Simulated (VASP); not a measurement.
ZnCd3SO, 6 atoms in the cell. The structure is tetragonal, space group P4/mmm (No. 123). Conventional cell: a = 5.358 Å, b = 5.358 Å, c = 4.843 Å, α = 90.00°, β = 90.00°, γ = 90.00°. Zn (site symmetry 4/mmm) has 6 Cd at 2.42 to 2.68 Å within 3.2 Å. Cd (site symmetry mmm) has 2 Zn at 2.68 Å and 2 S at 2.68 Å and 8 Cd at 3.61 to 3.79 Å and 4 O at 3.61 Å within 3.8 Å. Within 3.2 Å of Cd (site symmetry 4/mmm) lie 2 Zn at 2.42 Å. S (site symmetry 4/mmm) has 2 O at 2.42 Å and 4 Cd at 2.68 Å within 3.2 Å. Within 3.2 Å of O (site symmetry 4/mmm) lie 2 S at 2.42 Å. The cell was generated, and may not be a known phase.

- Program: VASP 6.6.1
- Task: single point
- Functional: PBE
- Potentials or basis: VASP PAW PBE potentials, release 64 (Zn, Cd, S, O)
- Cutoff: 520 eV
- k mesh: 4 × 4 × 4
- Occupations: gaussian, width 0.1 eV
- Spin: no spin polarisation
- Dipole correction: no
- Further INCAR settings: ALGO = Normal; EDIFF = 1e-07; NBANDS = 39

Potentials or basis: VASP PAW PBE potentials, release 64 (Zn, Cd, S, O).

Run with:

```console
$ cat potpaw_PBE.64/Zn/POTCAR potpaw_PBE.64/Cd/POTCAR potpaw_PBE.64/S/POTCAR potpaw_PBE.64/O/POTCAR > POTCAR
$ mpirun -np 1 vasp_std > vasp.out
```

Hardware: 1 thread of Intel(R) Xeon(R) 6975P-C (Granite Rapids), with other jobs on the host.

Problem. Estimate the wall time of this run.

Solution. Wall time 46 s on 1 thread of Intel(R) Xeon(R) 6975P-C (Granite Rapids) (shared host), peak memory 0.28 GiB. Counts: scf iterations 20, k points 18.
